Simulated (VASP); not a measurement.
# TiB2 (P6/mmm) in VASP: a series of runs

TiB2 is run at these levels: LDA; tasks: single point, relaxation of cell and atoms.

Program: VASP 6.6.1. These are calculated values, not measurements. Logs are shortened: lines on timing, memory, paths and dates and some standing lists are left out, and cuts for length are marked.

## Step 1: The cell of the first run

Symmetry: P6/mmm, No. 191, hexagonal system. Conventional cell: a = 2.994 Å, b = 2.994 Å, c = 3.159 Å, α = 90.00°, β = 90.00°, γ = 120.00°. Ti (site symmetry 6/mmm) has 12 B at 2.34 Å and 8 Ti at 2.99 to 3.16 Å within 3.2 Å. Within 2.4 Å of B (site symmetry -6m2) lie 3 B at 1.73 Å and 6 Ti at 2.34 Å.

## Step 2: Single point, LDA

Contents of INCAR:

```
  ALGO = Normal
  EDIFF = 1E-6
  ENCUT = 500
  GGA = CA
  GGA_COMPAT = F
  ISIF = 2
  ISMEAR = -1
  LASPH = T
  LCHARG = F
  LREAL = F
  LWAVE = F
  NBANDS = 16
  NELM = 120
  PREC = Accurate
  SIGMA = 0.15
```

Contents of KPOINTS:

```
k-points
0
Gamma
  15 15 12
```

Contents of POSCAR:

```
TiB2
1.0
    2.9943000946      0.0000000029      0.0000000000
   -1.4971500498      2.5931399471      0.0000000000
    0.0000000000      0.0000000000      3.1593399566
Ti B
1 2
Direct
    0.0000000000      0.0000000000      0.0000000000
    0.3333333333      0.6666666667      0.5000000000
    0.6666666667      0.3333333333      0.5000000000
```

Potentials or basis: VASP PAW LDA potentials, release 64 (Ti_sv, B).

Command:

```bash
$ cat potpaw_LDA.64/Ti_sv/POTCAR potpaw_LDA.64/B/POTCAR > POTCAR
$ mpirun -np 1 vasp_std > vasp.out
```

OUTCAR:

```text
EDIFF = 1E-6
   ENCUT = 500
   GGA = CA
   ISIF = 2
   ISMEAR = -1
   LASPH = T
   LREAL = F
   NELM = 120
   PREC = Accurate

 ion  position               nearest neighbor table
   1  0.000  0.000  0.000-   2 2.34   3 2.34   2 2.34   3 2.34   3 2.34   3 2.34   2 2.34   2 2.34
                             3 2.34   3 2.34   2 2.34   2 2.34
   2  0.333  0.667  0.500-   3 1.73   3 1.73   3 1.73   1 2.34   1 2.34   1 2.34   1 2.34   1 2.34
                             1 2.34
   3  0.667  0.333  0.500-   2 1.73   2 1.73   2 1.73   1 2.34   1 2.34   1 2.34   1 2.34   1 2.34
                             1 2.34

  LATTYP: Found a hexagonal cell.
 ALAT       =     2.9943000946
 C/A-ratio  =     1.0551180098

  Lattice vectors:

 A1 = (   2.9943000946,   0.0000000029,   0.0000000000)
 A2 = (  -1.4971500498,   2.5931399471,   0.0000000000)
 A3 = (   0.0000000000,   0.0000000000,   3.1593399566)

Analysis of symmetry for initial positions (statically):
=====================================================================
 Subroutine PRICEL returns:
 Original cell was already a primitive cell.

 Routine SETGRP: Setting up the symmetry group for a
 hexagonal supercell.

 Subroutine GETGRP returns: Found 24 space group operations
 (whereof 24 operations were pure point group operations)
 out of a pool of 24 trial point group operations.

The static configuration has the point symmetry D_6h.

Analysis of symmetry for dynamics (positions and initial velocities):
=====================================================================
 Subroutine PRICEL returns:
 Original cell was already a primitive cell.

 Routine SETGRP: Setting up the symmetry group for a
 hexagonal supercell.

 Subroutine GETGRP returns: Found 24 space group operations
 (whereof 24 operations were pure point group operations)
 out of a pool of 24 trial point group operations.

The dynamic configuration has the point symmetry D_6h.

 Subroutine INISYM returns: Found 24 space group operations
 (whereof 24 operations are pure point group operations),
 and found     1 'primitive' translations

----------------------------------------------------------------------------------------

                                     Primitive cell

  volume of cell :      24.5311

  direct lattice vectors                    reciprocal lattice vectors
     2.994300095  0.000000003  0.000000000     0.333967862  0.192816435  0.000000000
    -1.497150050  2.593139947  0.000000000    -0.000000000  0.385632870  0.000000000
     0.000000000  0.000000000  3.159339957     0.000000000  0.000000000  0.316521810

  length of vectors
     2.994300095  2.994300095  3.159339957     0.385632870  0.385632870  0.316521810

  position of ions in fractional coordinates (direct lattice)
     0.000000000  0.000000000  0.000000000
     0.333333333  0.666666667  0.500000000
     0.666666667  0.333333333  0.500000000

  ion indices of the primitive-cell ions
   primitive index   ion index
                 1           1
                 2           2
                 3           3

----------------------------------------------------------------------------------------

 KPOINTS: k-points

Automatic generation of k-mesh.
 Grid dimensions read from file:
 generate k-points for:   15   15   12

 Generating k-lattice:

  Cartesian coordinates                     Fractional coordinates (reciprocal lattice)
     0.022264524  0.012854429  0.000000000     0.066666667 -0.000000000  0.000000000
    -0.000000000  0.025708858  0.000000000     0.000000000  0.066666667  0.000000000
     0.000000000  0.000000000  0.026376817     0.000000000  0.000000000  0.083333333

  Length of vectors
     0.025708858  0.025708858  0.026376817

  Shift w.r.t. Gamma in fractional coordinates (k-lattice)
     0.000000000  0.000000000  0.000000000

 Subroutine IBZKPT returns following result:
 ===========================================

 Found    189 irreducible k-points:

 Following reciprocal coordinates:
            Coordinates               Weight
  0.000000  0.000000  0.000000      1.000000
  0.066667 -0.000000  0.000000      6.000000
  0.133333 -0.000000  0.000000      6.000000
  0.200000 -0.000000  0.000000      6.000000
  0.266667 -0.000000  0.000000      6.000000
  0.333333  0.000000  0.000000      6.000000
[... 16 lines left out ...]
  0.333333  0.200000  0.000000     12.000000
  0.400000  0.200000  0.000000      6.000000
 [... further k-points ...]
   k-points           NKPTS =    189   k-points in BZ     NKDIM =    189   number of bands    NBANDS=     16
   number of dos      NEDOS =    301   number of ions     NIONS =      3
   total plane-waves  NPLWV =  13824
   dimension x,y,z NGX =    24 NGY =   24 NGZ =   24
   dimension x,y,z NGXF=    48 NGYF=   48 NGZF=   48
   ions per type =               1   2
   NGX,Y,Z   is equivalent  to a cutoff of  13.32, 13.32, 12.63 a.u.
   NGXF,Y,Z  is equivalent  to a cutoff of  26.65, 26.65, 25.26 a.u.
 SYSTEM =  unknown system
   PREC   = accura    normal or accurate (medium, high low for compatibility)
   ISTART =      0    job   : 0-new  1-cont  2-samecut
   ICHARG =      2    charge: 1-file 2-atom 10-const
   ISPIN  =      1    spin polarized calculation?
   LNONCOLLINEAR =      F non collinear calculations
   LSORBIT =      F    spin-orbit coupling
   LASPH  =      T    aspherical Exc in radial PAW
   ENCUT  =  500.0 eV  36.75 Ry    6.06 a.u.   5.46  5.46  5.76*2*pi/ulx,y,z
   NELM   =    120;   NELMIN=  2; NELMDL= -5     # of ELM steps
   EDIFF  = 0.1E-05   stopping-criterion for ELM
   LREAL  =      F    real-space projection
[... 7 lines left out ...]
   TEBEG  =    0.0;   TEEND  =   0.0 temperature during run
   PSTRESS=    0.0 pullay stress
   NELECT =      18.0000    total number of electrons
   NUPDOWN=      -1.0000    fix difference up-down
   EMIN   =  10.00;   EMAX   =-10.00  energy-range for DOS
   EFERMI =   0.00;   METHOD = LEGACY
   ISMEAR =    -1;   SIGMA  =   0.15  broadening in eV -4-tet -1-fermi 0-gaus
   EFERMI_NEDOS =   21; number of points for ismear=-14 and -15
   IALGO  =     38    algorithm
   IMIX   =      4    mixing-type and parameters
     AMIX     =   0.40;   BMIX     =  1.00
     AMIX_MAG =   1.60;   BMIX_MAG =  1.00
  volume/ion in A,a.u.               =       8.18        55.18
  Fermi-wavevector in a.u.,A,eV,Ry     =   1.476590  2.790350 29.665009  2.180317
  Thomas-Fermi vector in A             =   2.591098
   LORBIT       =      0    0 simple, 1 ext, 2 COOP (PROOUT), +10 PAW based schemes
   GGA     = CA    functional components
   LHFCALC =     F    Hartree Fock is set to
   AEXX    =    0.0000 exact exchange contribution
   IVDW    =     0    specifies the selected vdW correction
   LEPSILON=     F    determine dielectric tensor
   LRPA    =     F    only Hartree local field effects (RPA)
 non-spin polarized calculation
  energy-cutoff  :      500.00
  volume of cell :       24.53
 maximum number of plane-waves:       646
 NGX is ok and might be reduce to    24

 number of electron      18.0000000 magnetization

 Free energy of the ion-electron system (eV)
  ---------------------------------------------------
  ext. energy  EPLUGINS =         0.00000000
  ---------------------------------------------------
  free energy    TOTEN  =       -26.93420304 eV

  energy without entropy =      -26.90505783  energy(sigma->0) =      -26.91963044

 E-fermi :  10.4164     XC(G=0): -13.1705

 val. band max:       10.4032792761   @ k =   0.2000   0.2000   0.0833
 cond. band min:      10.4429247745   @ k =   0.0667   0.0667   0.3333
 fundamental gap:      0.0396454984
 Fermi energy:        10.4164302395

 k-point     1 :       0.0000    0.0000    0.0000
  band No.  band energies     occupation
      1     -45.6909      2.00000
      2     -22.4367      2.00000
      3     -22.0959      2.00000
      4     -22.0959      2.00000
      5      -3.0935      2.00000
      6       7.6748      2.00000
[... 8 lines left out ...]
     15      16.3504      0.00000
     16      17.7593      0.00000

 k-point     2 :       0.0667   -0.0000    0.0000
  band No.  band energies     occupation
      1     -45.6879      2.00000
      2     -22.4331      2.00000
      3     -22.1174      2.00000
      4     -22.1007      2.00000
      5      -3.0055      2.00000
      6       7.4352      2.00000
[... 8 lines left out ...]
     15      16.9268      0.00000
     16      18.0232      0.00000

 k-point     3 :       0.1333   -0.0000    0.0000
  band No.  band energies     occupation
      1     -45.6797      2.00000
      2     -22.4230      2.00000
      3     -22.1775      2.00000
      4     -22.1143      2.00000
      5      -2.7455      2.00000
      6       6.7844      2.00000
[... 8 lines left out ...]
     15      18.1467      0.00000
     16      18.8116      0.00000

 k-point     4 :       0.2000   -0.0000    0.0000
  band No.  band energies     occupation
      1     -45.6675      2.00000
      2     -22.4081      2.00000
      3     -22.2653      2.00000
      4     -22.1343      2.00000
      5      -2.3242      2.00000
      6       5.8758      2.00000
[... 8 lines left out ...]
     15      18.5196      0.00000
     16      19.6502      0.00000
[... 324 lines left out ...]
 k-point    22 :       0.2667    0.2000    0.0000
  band No.  band energies     occupation
      1     -45.6268      2.00000
      2     -22.4812      2.00000
      3     -22.3585      2.00000
      4     -22.2708      2.00000
      5      -0.1616      2.00000
      6       3.4597      2.00000
[... 8 lines left out ...]
     15      19.5524      0.00000
     16      20.7940      0.00000

 k-point    23 :       0.3333    0.2000    0.0000
  band No.  band energies     occupation
      1     -45.6200      2.00000
      2     -22.5086      2.00000
      3     -22.3503      2.00000
      4     -22.3011      2.00000
      5       0.6783      2.00000
      6       2.5486      2.00000
[... 8 lines left out ...]
     15      19.6187      0.00000
     16      20.8789      0.00000

 k-point    24 :       0.4000    0.2000    0.0000
  band No.  band energies     occupation
      1     -45.6176      2.00000
      2     -22.5178      2.00000
      3     -22.3473      2.00000
      4     -22.3122      2.00000
      5       1.5680      2.00000
      6       1.6226      2.00000
[... 8 lines left out ...]
     15      19.6617      0.00000
     16      20.9055      0.00000

 [... further k-points ...]

------------------------ aborting loop because EDIFF is reached ----------------------------------------

  FORCE on cell =-STRESS in cart. coord.  units (eV):
  Direction    XX          YY          ZZ          XY          YZ          ZX
  --------------------------------------------------------------------------------------
  -------------------------------------------------------------------------------------
  Total        0.1043484      0.1043484      0.1034642      0.0000000      0.0000000      0.0000000
  in kB        6.8151998      6.8151998      6.7574518      0.0000000      0.0000000      0.0000000
  external PRESSURE =       6.7959505 kB  Pullay stress =       0.0000000 kB

 VOLUME and BASIS-vectors are now :
 -----------------------------------------------------------------------------
  energy-cutoff  :      500.00
  volume of cell :       24.53
      direct lattice vectors                 reciprocal lattice vectors
     2.994300095  0.000000003  0.000000000     0.333967862  0.192816435  0.000000000
    -1.497150050  2.593139947  0.000000000    -0.000000000  0.385632870  0.000000000
     0.000000000  0.000000000  3.159339957     0.000000000  0.000000000  0.316521810

 POSITION                                       TOTAL-FORCE (eV/Angst)
 -----------------------------------------------------------------------------------
      0.00000      0.00000      0.00000         0.000000     -0.000000      0.000000
     -0.00000      1.72876      1.57967         0.000000     -0.000000     -0.000000
      1.49715      0.86438      1.57967        -0.000000      0.000000      0.000000
 -----------------------------------------------------------------------------------
    total drift:                               -0.000000      0.000000      0.000000

  FREE ENERGIE OF THE ION-ELECTRON SYSTEM (eV)
  ---------------------------------------------------
  free  energy   TOTEN  =       -26.9342030438 eV

  energy  without entropy=      -26.9050578282  energy(sigma->0) =      -26.91963044
```

Run time: 39 s. Hardware: 1 thread of Intel Xeon (Emerald Rapids), shared host; peak memory 0.18 GiB.

What came out:

```
Free energy            : -26.9342 eV
Pressure               : 0.7 GPa
Band gap on the k mesh : zero (bands 9 and 10 overlap by 0.74 eV)
```

## Step 3: Relaxation of cell and atoms, LDA

Contents of INCAR:

```
PREC = Accurate
ENCUT = 500
EDIFF = 1E-7
ISMEAR = -1
SIGMA = 0.15
LREAL = F
LASPH = T
NELM = 120
ALGO = Normal
ISIF = 3
LWAVE = F
LCHARG = F
GGA = CA
IBRION = 2
NSW = 80
EDIFFG = -0.001
GGA_COMPAT = F
NELMIN = 4
```

Contents of KPOINTS:

```
Automatic mesh
0
Gamma
  15 15 12
```

Contents of POSCAR:

```
TiB2
1.0
    2.9938019908      0.0000000029      0.0000000000
   -1.4969009979      2.5927085765      0.0000000000
    0.0000000000      0.0000000000      3.1591707131
Ti B
1 2
Direct
    0.0000000000      0.0000000000      0.0000000000
    0.3333333333      0.6666666667      0.5000000000
    0.6666666667      0.3333333333      0.5000000000
```

Potentials or basis: VASP PAW LDA potentials, release 64 (Ti_sv, B).

Command:

```bash
$ cat potpaw_LDA.64/Ti_sv/POTCAR potpaw_LDA.64/B/POTCAR > POTCAR
$ mpirun -np 1 vasp_std > vasp.out
```

Run time: 2.7 min. Hardware: 1 thread of Intel Xeon 8481C, shared host; peak memory 0.18 GiB.

Results (log left out):

- Free energy: -26.9343 eV
- Relaxed volume: 8.19 Å³/atom
- Relaxed cell: a = 2.996 Å, b = 2.996 Å, c = 3.162 Å, α = 90.00°, β = 90.00°, γ = 120.00°
- Space group after relaxing (to 0.1 Å): P6/mmm (No. 191)
- Energy gained by relaxing: 0.0 meV/atom
- Ionic steps: 5
- Pressure after relaxing: 0.0 GPa
- Band gap on the k mesh: zero (bands 9 and 10 overlap by 0.73 eV)

Step by step:
```csv
step,energy change (eV),largest force (eV/Å),pressure (GPa),volume (Å³)
1,0.0000,0.0000,0.73,24.52
2,0.0000,0.0000,-0.78,24.65
3,-0.0001,0.0000,-0.01,24.59
4,-0.0001,0.0000,0.01,24.58
5,-0.0001,0.0000,0.01,24.58
```

Final structure:
```
Ti B
1.0
     2.99623    0.00000    0.00000
    -1.49812    2.59481    0.00000
     0.00000    0.00000    3.16218
Ti B
1 2
Direct
  0.00000 0.00000 0.00000
  0.33333 0.66667 0.50000
  0.66667 0.33333 0.50000
```

Levels at points of the mesh, in eV from the Fermi level:
```tsv
k point	band 5	band 6	band 7	band 8	band 9	band 10	band 11	band 12	band 13
(0.00, 0.00, 0.00)	-13.50	-2.73	-2.73	-2.18	-2.14	2.02	2.02	3.92	3.92
(0.00, 0.00, 0.50)	-11.38	-7.67	-0.56	-0.56	-0.24	-0.24	0.46	0.46	1.85
```

(Part 1 of 2 ends here.)

The gap in the log of VASP goes by the Fermi energy; the results here count the filled bands.